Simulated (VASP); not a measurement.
The system is TlBr.

```
Tl Br
1.0
     3.99491    0.00000    0.00000
     0.00000    3.99491    0.00000
     0.00000    0.00000    3.99491
Tl Br
1 1
Direct
  0.00000 0.00000 0.00000
  0.50000 0.50000 0.50000
```

Base run:

* Program: VASP 6.6.1
* Functional: LDA
* Potentials or basis: VASP PAW LDA potentials, release 64 (Tl_d, Br)
* Cutoff: 500 eV
* k mesh: 4 × 4 × 4
* Occupations: gaussian, width 0.01 eV
* Spin: no spin polarisation

Its results: band gap on the k mesh 1.67 eV; pressure -2.8 GPa.

Question: The run is repeated on the same cell with these changes: k mesh from 4 × 4 × 4 to 2 × 2 × 2. What comes out?

Answer: Band gap on the k mesh 1.50 eV; pressure 0.6 GPa.

Caveats: some runs use coarse meshes; spin-orbit coupling is left out, which moves the levels of the heavy elements.

A k mesh can miss the band edges.

Of two timed runs behind this (LDA single point; inputs of 2 atoms), the shorter needed 4.7 s of wall time and the longer 8.1 s, on one MPI rank of Intel Xeon Platinum 8488C (Sapphire Rapids). The hosts were shared with other jobs.
